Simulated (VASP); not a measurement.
A run of VASP 6.6.1:

The input INCAR:

```
  ALGO = Normal
  DIPOL = 0.5 0.5 0.500
  EDIFF = 1E-6
  ENCUT = 400
  GGA = PE
  GGA_COMPAT = False
  IDIPOL = 3
  ISIF = 2
  ISMEAR = 0
  IVDW = 12
  LASPH = True
  LCHARG = False
  LDIPOL = True
  LREAL = False
  LWAVE = False
  NBANDS = 16
  NELM = 120
  NELMDL = -8
  PREC = Accurate
  SIGMA = 0.02
```

The input KPOINTS:

```
k-points
0
Gamma
  9 9 1
```

Contents of POSCAR:

```
InSb
1.0
    4.8780000000      0.0000000000      0.0000000000
   -2.4390000000      4.2244719196      0.0000000000
    0.0000000000      0.0000000000     28.0000000000
In Sb
1 1
Direct
    0.3333333333      0.6666666667      0.5207500000
    0.6666666667      0.3333333333      0.4792500000
```

Potentials or basis: VASP PAW PBE potentials, release 64 (In_d, Sb).

The run is started by

```sh
$ cat potpaw_PBE.64/In_d/POTCAR potpaw_PBE.64/Sb/POTCAR > POTCAR
$ mpirun -np 1 vasp_std > vasp.out
```

Hardware: 1 thread of Intel Xeon 8481C (shared host).

Problem. Estimate the wall time of this run.

Solution. It took 2 min on 1 thread of Intel Xeon 8481C, with other jobs on the host, peak memory 0.46 GiB. Counts: scf iterations 26, k points 12.
